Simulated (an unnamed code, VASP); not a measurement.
CS2 in VASP and in the unnamed code

```xyz
6
Lattice="3.6822 -3.0243 0.0000 3.6822 3.0243 0.0000 0.0000 0.0000 9.8513" Properties=species:S:1:pos:R:3 pbc="T T T"
S     3.6822    1.9263    8.7368
S     3.6822    1.0979    3.8111
S     3.6822   -1.0979    6.0401
S     3.6822   -1.9263    1.1145
C     3.6822    0.0000    4.9256
C     0.0000    0.0000    0.0000
```

Alike in both runs: task single point; functional PBE; k mesh 5 × 5 × 3; occupations fermi-dirac, width 0.05 eV; no spin polarisation.

|  | VASP | unnamed code |
| --- | --- | --- |
| version | VASP 6.6.1 | unnamed code |
| potentials or method | VASP PAW PBE potentials, release 64 (S, C) | unnamed-code PAW |
| plane-wave cutoff (eV) | 520 | 420 |
| valence electrons in the cell | 32 | 32 |

```tsv
	VASP	unnamed code	unnamed code less VASP
gap on the k mesh at the Fermi level (eV)	3.44	3.43	-0.017
least direct gap on the mesh (eV)	3.44	3.43	-0.017
pressure (GPa)	-0.6	-0.2	+0.40
traceless stress, the component that is largest in VASP (GPa)	0.58	0.20	-0.374
rms of the force components (eV/Å)	0.177	0.063	-0.1144
```

Atom by atom the forces differ by 0.114 eV/Å (rms over components). The functional is the same, so the differences come from potentials, cutoffs and numerics.

Noted on the unnamed code's run: odd divisions of the mesh miss points on the zone boundary, where band edges often lie, so the gap on the mesh can be too wide.

Run times:

- unnamed code: 2.6 s of wall time on 2 threads of an Arm Neoverse V1, started by `dft run input.yaml --threads 2 --pin off --max-ram 5632MiB --backend cpu --events-out ev --progress --plain --runs-dir out`.

Each time is that of a single run on a shared host, so it is rough. A time includes anything else that the run computed. The unnamed code was a development build.
